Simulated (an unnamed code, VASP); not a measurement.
Two plane-wave programs on GaAs

INCAR

```
PREC = Accurate
ENCUT = 500
EDIFF = 1E-6
ISMEAR = 0
SIGMA = 0.01
LREAL = F
LASPH = T
NELM = 120
ALGO = Normal
ISIF = 2
LWAVE = F
LCHARG = T
GGA = PE
LELF = T
LVHAR = T
NBANDS = 16
GGA_COMPAT = F
```

The input KPOINTS:

```
regular mesh
0
Gamma
  5 5 5
```

POSCAR

```
GaAs
1.0
    0.0000000000      2.8268500000      2.8268500000
    2.8268500000      0.0000000000      2.8268500000
    2.8268500000      2.8268500000      0.0000000000
Ga As
1 1
Direct
    0.0000000000      0.0000000000      0.0000000000
    0.2500000000      0.2500000000      0.2500000000
```

Input for the unnamed code:

```yaml
crystal:
  lattice:
    - [0.0, 2.82685, 2.82685]
    - [2.82685, 0.0, 2.82685]
    - [2.82685, 2.82685, 0.0]
  atoms:
    - { symbol: Ga, position: [0.0, 0.0, 0.0] }
    - { symbol: As, position: [0.25, 0.25, 0.25] }
kpoints:
  mp_grid:
    grid: [5, 5, 5]
hamiltonian:
  xc: pbe
scf:
  occupations:
    method: fixed
output:
  eigenvalues: true
```

Alike in both runs: task single point; functional PBE; k mesh 5 × 5 × 5; no spin polarisation.

|  | VASP | unnamed code |
| --- | --- | --- |
| version | VASP 6.6.1 | unnamed code |
| potentials or method | VASP PAW PBE potentials, release 64 (Ga_d, As), cutoff 500 eV | plane waves, PAW |
| occupations | gaussian, width 0.01 eV | fixed |
| valence electrons in the cell | 18 | 28 |

|  | VASP | unnamed code | unnamed code less VASP |
| --- | --- | --- | --- |
| gap on the k mesh at the Fermi level (eV) | 0.52 | 0.51 | -0.004 |

VASP's potentials hold 18 valence electrons a cell and the unnamed code's 28, so a difference there can come from the potentials and not from the codes.
